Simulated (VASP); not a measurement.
# HoAuF4 (I4/mmm) in VASP: further runs, part 2 of 2

VASP 6.6.1. Earlier steps stand in the parts before.

### Step 3. Relaxation of cell and atoms, PBE

This run uses another cell than the first one, of 17.35 Å³/atom.

INCAR

```
SYSTEM = HoAuF4
PREC = Accurate
ENCUT = 600
EDIFF = 1E-7
ISMEAR = 0
SIGMA = 0.15
LREAL = .False.
LASPH = .True.
NELM = 200
ALGO = Normal
ISIF = 3
LWAVE = .False.
LCHARG = .False.
GGA = PE
IBRION = 2
NSW = 36
EDIFFG = -0.08
GGA_COMPAT = .False.
NELMIN = 4
LMAXMIX = 6
```

KPOINTS

```
regular mesh
0
Gamma
  3 3 3
  0 0 0
```

POSCAR

```
HoAuF4
1.0
   -2.7865347800      2.7865347800      3.3517041000
    2.7865347800     -2.7865347800      3.3517041000
    2.7865347800      2.7865347800     -3.3517041000
Ho Au F
1 1 4
Direct
    0.5000000000      0.5000000000      0.0000000000
    0.0000000000      0.0000000000      0.0000000000
    0.0000000000      0.4185937200      0.4185937200
    0.0000000000      0.5814062800      0.5814062800
    0.4185937200      0.0000000000      0.4185937200
    0.5814062800      0.0000000000      0.5814062800
```

Potentials or basis: VASP PAW PBE potentials, release 64 (Ho_3, Au, F), 4f in core.

Started as:

```
$ cat potpaw_PBE.64/Ho_3/POTCAR potpaw_PBE.64/Au/POTCAR potpaw_PBE.64/F/POTCAR > POTCAR
$ mpirun -np 1 vasp_std > vasp.out
```

OUTCAR:

```text
SYSTEM = HoAuF4
   PREC = Accurate
   ENCUT = 600
   EDIFF = 1E-7
   ISMEAR = 0
   LREAL = .False.
   LASPH = .True.
   NELM = 200
   ISIF = 3
   GGA = PE
   IBRION = 2
   NSW = 36
   EDIFFG = -0.08
   NELMIN = 4

 ion  position               nearest neighbor table
   1  0.500  0.500  0.000-   4 2.82   6 2.82   3 2.82   5 2.82   6 2.82   5 2.82   4 2.82   3 2.82
                             2 3.35   2 3.35
   2  0.000  0.000  0.000-   3 2.33   4 2.33   5 2.33   6 2.33   1 3.35   1 3.35
   3  0.000  0.419  0.419-   4 0.91   2 2.33   1 2.82   1 2.82
   4  0.000  0.581  0.581-   3 0.91   2 2.33   1 2.82   1 2.82
   5  0.419  0.000  0.419-   6 0.91   2 2.33   1 2.82   1 2.82
   6  0.581  0.000  0.581-   5 0.91   2 2.33   1 2.82   1 2.82

 -----------------------------------------------------------------------------
|                                                                             |
|           W    W    AA    RRRRR   N    N  II  N    N   GGGG   !!!           |
|           W    W   A  A   R    R  NN   N  II  NN   N  G    G  !!!           |
[... 196 lines left out ...]
  external PRESSURE =    1251.4061476 kB  Pullay stress =       0.0000000 kB
[... 683 lines left out ...]
     27       6.0829      0.00006
     28       6.3159      0.00000

[... ionic steps 4 to 30 ...]

--------------------------------------- Ionic step       31  -------------------------------------------

 number of electron      47.9999999 magnetization

------------------------ aborting loop because EDIFF is reached ----------------------------------------
[... 75 lines left out ...]
--------------------------------------- Ionic step       33  -------------------------------------------

 number of electron      47.9999999 magnetization

 Free energy of the ion-electron system (eV)
  ---------------------------------------------------
  ext. energy  EPLUGINS =         0.00000000
  ---------------------------------------------------
  free energy    TOTEN  =       -22.06877116 eV

  energy without entropy =      -22.01349391  energy(sigma->0) =      -22.04113253

 E-fermi :   2.2448     XC(G=0):  -8.7749

 val. band max:        2.1765781685   @ k =   0.3333   0.0000   0.0000
 cond. band min:       2.2684896622   @ k =   0.3333   0.3333   0.0000
 fundamental gap:      0.0919114937
 Fermi energy:         2.2448367127
[... 217 lines left out ...]
  FREE ENERGIE OF THE ION-ELECTRON SYSTEM (eV)
  ---------------------------------------------------
  free  energy   TOTEN  =       -22.0687711553 eV

  energy  without entropy=      -22.0134939132  energy(sigma->0) =      -22.04113253

 reached required accuracy - stopping structural energy minimisation
```

CONTCAR:

```text
HoAuF4
   1.00000000000000
    -3.1129671292797179    3.1129671292797179    2.9682838085750847
     3.1129671292797179   -3.1129671292797179    2.9682838085750847
     3.1129671292797179    3.1129671292797179   -2.9682838085750847
  Ho              Au              F
     1     1     4
Direct
     0.4999999999999999    0.5000000000000000    0.0000000000000000
     0.0000000000000000    0.0000000000000000    0.0000000000000000
     0.0000000000000000    0.3310004213990320    0.3310004213990320
     0.0000000000000000    0.6689995786009681    0.6689995786009681
     0.3310004213990325    0.0000000000000000    0.3310004213990325
     0.6689995786009681    0.0000000000000000    0.6689995786009681

  0.00000000E+00  0.00000000E+00  0.00000000E+00
  0.00000000E+00  0.00000000E+00  0.00000000E+00
  0.00000000E+00  0.00000000E+00  0.00000000E+00
  0.00000000E+00  0.00000000E+00  0.00000000E+00
  0.00000000E+00  0.00000000E+00  0.00000000E+00
  0.00000000E+00  0.00000000E+00  0.00000000E+00
```

Run time: 16 min. Hardware: 1 thread of Intel Xeon 6975P-C (Granite Rapids), shared host; peak memory 0.29 GiB.

Results:

```
Free energy                           : -22.0688 eV
Relaxed volume                        : 19.18 Å³/atom
Relaxed cell                          : a = 5.310 Å, b = 5.310 Å, c = 5.310 Å, α = 108.21°, β = 108.21°, γ = 112.02°
Space group after relaxing (to 0.1 Å) : I4/mmm (No. 139)
Pressure after relaxing               : -0.2 GPa
Largest force after relaxing          : 0.019 eV/Å
Band gap on the k mesh                : zero (bands 24 and 25 overlap by 0.90 eV)
```

Forces in eV/Å, atoms in the order of the input:
```
Ho   0.000  0.000  0.000
Au   0.000  0.000  0.000
F   -0.019  0.000  0.000
F    0.019  0.000  0.000
F    0.000 -0.019  0.000
F    0.000  0.019  0.000
```

Stress tensor (GPa, compression positive):
```
 0.04  0.00  0.00
 0.00  0.04  0.00
 0.00  0.00 -0.62
```

Final structure:
```xyz
6
Lattice="-3.1130 3.1130 2.9683 3.1130 -3.1130 2.9683 3.1130 3.1130 -2.9683" Properties=species:S:1:pos:R:3 pbc="T T T"
Ho    0.0000    0.0000    2.9683
Au    0.0000    0.0000    0.0000
F     2.0608    0.0000    0.0000
F     4.1651    0.0000    0.0000
F     0.0000    2.0608    0.0000
F     0.0000    4.1651    0.0000
```

Caveat: the k points lie up to 0.49 Å⁻¹ apart in the final cell, too coarse for converged energies and pressures of a metal; the standard files for N, O and F lose accuracy on very short bonds; spin-orbit coupling is left out, which moves the levels of the heavy elements; the 4f electrons are frozen in the core, so they carry no moment and show no levels; the run has no spin polarisation. With open d or f shells a metallic result of PBE can be an artefact of self-interaction; +U or a hybrid may open a gap.

The gap in the log of VASP goes by the Fermi energy; the results here count the filled bands.